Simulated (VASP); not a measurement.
# MnHg (Pm-3m) in VASP: single point with PBE

Aim: the single point of MnHg with PBE.

Everything below comes from runs of VASP 6.6.1. Logs are shortened: lines on timing, memory, paths and dates and some standing lists are left out, and cuts for length are marked.

## 1. The cell of the first run

The structure is cubic, space group Pm-3m (No. 221). Conventional cell: a = 3.315 Å, b = 3.315 Å, c = 3.315 Å, α = 90.00°, β = 90.00°, γ = 90.00°. Within 3.8 Å of Mn (site symmetry m-3m) lie 8 Hg at 2.87 Å and 6 Mn at 3.31 to 3.32 Å. Hg (site symmetry m-3m) has 8 Mn at 2.87 Å and 6 Hg at 3.31 Å within 3.8 Å.

## 2. Single point, PBE, collinear spin, antiferromagnetic start

Contents of INCAR:

```
PREC = Accurate
ENCUT = 520
EDIFF = 1E-6
ISMEAR = -1
SIGMA = 0.05
LREAL = F
LASPH = T
NELM = 150
ALGO = Normal
ISIF = 2
LWAVE = F
LCHARG = T
ISPIN = 2
MAGMOM = 4.5 -4.5 0 0
LORBIT = 11
LMAXMIX = 4
GGA = PE
LELF = T
LVHAR = T
NBANDS = 37
```

Contents of KPOINTS:

```
Automatic mesh
0
Gamma
  5 10 10
```

Contents of POSCAR:

```
MnHg
1.0
    6.6300000000      0.0000000000      0.0000000000
    0.0000000000      3.3150000000      0.0000000000
    0.0000000000      0.0000000000      3.3150000000
Mn Hg
2 2
Direct
    0.2500000000      0.5000000000      0.5000000000
    0.7500000000      0.5000000000      0.5000000000
    0.0000000000      0.0000000000      0.0000000000
    0.5000000000      0.0000000000      0.0000000000
```

Potentials or basis: VASP PAW PBE potentials, release 64 (Mn_pv, Hg).

On the command line:

```sh
$ cat potpaw_PBE.64/Mn_pv/POTCAR potpaw_PBE.64/Hg/POTCAR > POTCAR
$ mpirun -np 1 vasp_std > vasp.out
```

OUTCAR:

```text
PREC = Accurate
   ENCUT = 520
   EDIFF = 1E-6
   ISMEAR = -1
   LREAL = F
   LASPH = T
   NELM = 150
   ISIF = 2
   ISPIN = 2
   LORBIT = 11
   GGA = PE

 ion  position               nearest neighbor table
   1  0.250  0.500  0.500-   3 2.87   4 2.87   3 2.87   4 2.87   3 2.87   4 2.87   3 2.87   4 2.87

   2  0.750  0.500  0.500-   3 2.87   4 2.87   3 2.87   4 2.87   3 2.87   4 2.87   3 2.87   4 2.87

   3  0.000  0.000  0.000-   1 2.87   2 2.87   1 2.87   2 2.87   1 2.87   2 2.87   1 2.87   2 2.87
                             4 3.31   4 3.31
   4  0.500  0.000  0.000-   1 2.87   2 2.87   1 2.87   2 2.87   1 2.87   2 2.87   1 2.87   2 2.87
                             3 3.31   3 3.31

  LATTYP: Found a simple tetragonal cell.
 ALAT       =     3.3150000000
 C/A-ratio  =     2.0000000000

  Lattice vectors:

 A1 = (   0.0000000000,   3.3150000000,   0.0000000000)
 A2 = (   0.0000000000,   0.0000000000,   3.3150000000)
 A3 = (   6.6300000000,   0.0000000000,   0.0000000000)

Analysis of symmetry for initial positions (statically):
=====================================================================
 Subroutine PRICEL returns following result:

  LATTYP: Found a simple cubic cell.
 ALAT       =     3.3150000000
[... 12 lines left out ...]
 Subroutine GETGRP returns: Found 16 space group operations
 (whereof 16 operations were pure point group operations)
 out of a pool of 16 trial point group operations.

The static configuration has the point symmetry D_4h.

Analysis of symmetry for dynamics (positions and initial velocities):
=====================================================================
 Subroutine PRICEL returns following result:

  LATTYP: Found a simple cubic cell.
 ALAT       =     3.3150000000
[... 12 lines left out ...]
 Subroutine GETGRP returns: Found 16 space group operations
 (whereof 16 operations were pure point group operations)
 out of a pool of 16 trial point group operations.

The dynamic configuration has the point symmetry D_4h.

Analysis of structural, dynamic, and magnetic symmetry:
=====================================================================
 Subroutine PRICEL returns following result:

  LATTYP: Found a simple cubic cell.
 ALAT       =     3.3150000000
[... 12 lines left out ...]
 Subroutine GETGRP returns: Found 16 space group operations
 (whereof 16 operations were pure point group operations)
 out of a pool of 16 trial point group operations.

The overall configuration has the point symmetry D_4h.

 Subroutine INISYM returns: Found 16 space group operations
 (whereof 16 operations are pure point group operations),
 and found     2 'primitive' translations

----------------------------------------------------------------------------------------

                                     Primitive cell

  volume of cell :      36.4293

  direct lattice vectors                    reciprocal lattice vectors
     3.315000000  0.000000000  0.000000000     0.301659125  0.000000000  0.000000000
     0.000000000  3.315000000  0.000000000     0.000000000  0.301659125  0.000000000
     0.000000000  0.000000000  3.315000000     0.000000000  0.000000000  0.301659125

  length of vectors
     3.315000000  3.315000000  3.315000000     0.301659125  0.301659125  0.301659125

  position of ions in fractional coordinates (direct lattice)
     0.500000000  0.500000000  0.500000000
     0.000000000  0.000000000  0.000000000

  ion indices of the primitive-cell ions
   primitive index   ion index
                 1           1
                 2           3

----------------------------------------------------------------------------------------

 KPOINTS: Automatic mesh

Automatic generation of k-mesh.
 Grid dimensions read from file:
 generate k-points for:    5   10   10

 Generating k-lattice:

  Cartesian coordinates                     Fractional coordinates (reciprocal lattice)
     0.030165913  0.000000000  0.000000000     0.200000000  0.000000000  0.000000000
     0.000000000  0.030165913  0.000000000     0.000000000  0.100000000  0.000000000
     0.000000000  0.000000000  0.030165913     0.000000000  0.000000000  0.100000000

  Length of vectors
     0.030165913  0.030165913  0.030165913

  Shift w.r.t. Gamma in fractional coordinates (k-lattice)
     0.000000000  0.000000000  0.000000000

 Subroutine IBZKPT returns following result:
 ===========================================

 Found     63 irreducible k-points:

 Following reciprocal coordinates:
            Coordinates               Weight
  0.000000  0.000000  0.000000      1.000000
  0.200000  0.000000  0.000000      2.000000
  0.400000  0.000000  0.000000      2.000000
  0.000000  0.100000  0.000000      4.000000
  0.200000  0.100000  0.000000      8.000000
  0.400000  0.100000  0.000000      8.000000
[... 16 lines left out ...]
  0.200000  0.200000  0.100000     16.000000
  0.400000  0.200000  0.100000     16.000000
 [... further k-points ...]
   k-points           NKPTS =     63   k-points in BZ     NKDIM =     63   number of bands    NBANDS=     37
   number of dos      NEDOS =    301   number of ions     NIONS =      4
   total plane-waves  NPLWV =  39200
   dimension x,y,z NGX =    50 NGY =   28 NGZ =   28
   dimension x,y,z NGXF=   100 NGYF=   56 NGZF=   56
   ions per type =               2   2
   NGX,Y,Z   is equivalent  to a cutoff of  12.54, 14.04, 14.04 a.u.
   NGXF,Y,Z  is equivalent  to a cutoff of  25.07, 28.08, 28.08 a.u.
 SYSTEM =  unknown system
   PREC   = accura    normal or accurate (medium, high low for compatibility)
   ISTART =      0    job   : 0-new  1-cont  2-samecut
   ICHARG =      2    charge: 1-file 2-atom 10-const
   ISPIN  =      2    spin polarized calculation?
   LNONCOLLINEAR =      F non collinear calculations
   LSORBIT =      F    spin-orbit coupling
   LASPH  =      T    aspherical Exc in radial PAW
   ENCUT  =  520.0 eV  38.22 Ry    6.18 a.u.  12.33  6.16  6.16*2*pi/ulx,y,z
   NELM   =    150;   NELMIN=  2; NELMDL= -5     # of ELM steps
   EDIFF  = 0.1E-05   stopping-criterion for ELM
   LREAL  =      F    real-space projection
[... 7 lines left out ...]
   TEBEG  =    0.0;   TEEND  =   0.0 temperature during run
   PSTRESS=    0.0 pullay stress
   NELECT =      50.0000    total number of electrons
   NUPDOWN=      -1.0000    fix difference up-down
   EMIN   =  10.00;   EMAX   =-10.00  energy-range for DOS
   EFERMI =   0.00;   METHOD = LEGACY
   ISMEAR =    -1;   SIGMA  =   0.05  broadening in eV -4-tet -1-fermi 0-gaus
   EFERMI_NEDOS =   21; number of points for ismear=-14 and -15
   IALGO  =     38    algorithm
   IMIX   =      4    mixing-type and parameters
     AMIX     =   0.40;   BMIX     =  1.00
     AMIX_MAG =   1.60;   BMIX_MAG =  1.00
  volume/ion in A,a.u.               =      18.21       122.92
  Fermi-wavevector in a.u.,A,eV,Ry     =   1.444014  2.728790 28.370534  2.085175
  Thomas-Fermi vector in A             =   2.562356
   LORBIT       =     11    0 simple, 1 ext, 2 COOP (PROOUT), +10 PAW based schemes
   GGA     = PE    functional components
   LHFCALC =     F    Hartree Fock is set to
   AEXX    =    0.0000 exact exchange contribution
   IVDW    =     0    specifies the selected vdW correction
   LEPSILON=     F    determine dielectric tensor
   LRPA    =     F    only Hartree local field effects (RPA)
 spin polarized calculation
  energy-cutoff  :      520.00
  volume of cell :       72.86
 maximum number of plane-waves:      1988
 NGX is ok and might be reduce to    50

 number of electron      50.0000019 magnetization      -0.0000000

 number of electron      50.0000019 magnetization       0.0000000

 Free energy of the ion-electron system (eV)
  ---------------------------------------------------
  ext. energy  EPLUGINS =         0.00000000
  ---------------------------------------------------
  free energy    TOTEN  =       -17.08152196 eV

  energy without entropy =      -17.05322294  energy(sigma->0) =      -17.06737245

 E-fermi :   5.5955     XC(G=0): -11.6812

 val. band max:        5.5880458700   @ k =   0.4000   0.4000   0.0000
 cond. band min:       5.6078399644   @ k =   0.0000   0.2000   0.0000
 fundamental gap:      0.0197940944
 Fermi energy:         5.5954696812

 spin component 1

 k-point     1 :       0.0000    0.0000    0.0000
  band No.  band energies     occupation
      1     -44.6732      1.00000
      2     -44.6732      1.00000
      3     -44.6551      1.00000
      4     -40.6459      1.00000
      5     -40.6333      1.00000
      6     -40.6333      1.00000
[... 949 lines left out ...]
     36      17.3474      0.00000
     37      18.0286      0.00000

 [... further k-points ...]

 spin component 2

 k-point     1 :       0.0000    0.0000    0.0000
  band No.  band energies     occupation
      1     -44.6732      1.00000
      2     -44.6732      1.00000
      3     -44.6551      1.00000
      4     -40.6459      1.00000
      5     -40.6333      1.00000
      6     -40.6333      1.00000
[... 949 lines left out ...]
     36      17.3474      0.00000
     37      18.0286      0.00000

 [... further k-points ...]

------------------------ aborting loop because EDIFF is reached ----------------------------------------

  FORCE on cell =-STRESS in cart. coord.  units (eV):
  Direction    XX          YY          ZZ          XY          YZ          ZX
  --------------------------------------------------------------------------------------
  -------------------------------------------------------------------------------------
  Total        0.1542247      0.3048290      0.3048290      0.0000000      0.0000000      0.0000000
  in kB        3.3914380      6.7032636      6.7032636      0.0000000      0.0000000      0.0000000
  external PRESSURE =       5.5993217 kB  Pullay stress =       0.0000000 kB

 VOLUME and BASIS-vectors are now :
 -----------------------------------------------------------------------------
  energy-cutoff  :      520.00
  volume of cell :       72.86
      direct lattice vectors                 reciprocal lattice vectors
     6.630000000  0.000000000  0.000000000     0.150829563  0.000000000  0.000000000
     0.000000000  3.315000000  0.000000000     0.000000000  0.301659125  0.000000000
     0.000000000  0.000000000  3.315000000     0.000000000  0.000000000  0.301659125

 POSITION                                       TOTAL-FORCE (eV/Angst)
 -----------------------------------------------------------------------------------
      1.65750      1.65750      1.65750         0.000000      0.000000      0.000000
      4.97250      1.65750      1.65750         0.000000      0.000000      0.000000
      0.00000      0.00000      0.00000        -0.000000      0.000000      0.000000
      3.31500      0.00000      0.00000        -0.000000     -0.000000     -0.000000
 -----------------------------------------------------------------------------------
    total drift:                                0.000000      0.000000     -0.000000

  FREE ENERGIE OF THE ION-ELECTRON SYSTEM (eV)
  ---------------------------------------------------
  free  energy   TOTEN  =       -17.0815219586 eV

  energy  without entropy=      -17.0532229391  energy(sigma->0) =      -17.06737245

 total charge

# of ion       s       p       d       tot
------------------------------------------
    1        0.253   6.173   4.975  11.402
    2        0.253   6.173   4.975  11.402
    3        0.830   0.509   9.251  10.590
    4        0.830   0.509   9.251  10.590
--------------------------------------------------
tot          2.166  13.365  28.452  43.983

 magnetization (x)

# of ion       s       p       d       tot
------------------------------------------
    1        0.038   0.031   3.759   3.828
    2       -0.038  -0.031  -3.759  -3.828
    3        0.000   0.000   0.000   0.000
    4        0.000   0.000   0.000   0.000
--------------------------------------------------
tot          0.000   0.000   0.000   0.000
```

Run time: 10 min. Hardware: 1 thread of Intel Xeon 8481C, shared host; peak memory 0.39 GiB.

What came out:

* Free energy: -17.0815 eV
* Pressure: 0.6 GPa
* Band gap on the k mesh: zero (filled and empty bands overlap)
* Net moment: 0.00 μB per cell
* Site moments: Mn +3.83, -3.83; Hg +0.00 μB
* Valence electrons inside the program's atomic spheres: Mn 11.40; Hg 10.59

Stress tensor (GPa, compression positive):
```
0.34 0.00 0.00
0.00 0.67 0.00
0.00 0.00 0.67
```

Caveat: the antiferromagnetic order is the one typed at the start, and another may lie lower; spin-orbit coupling is left out, which moves the levels of the heavy elements.
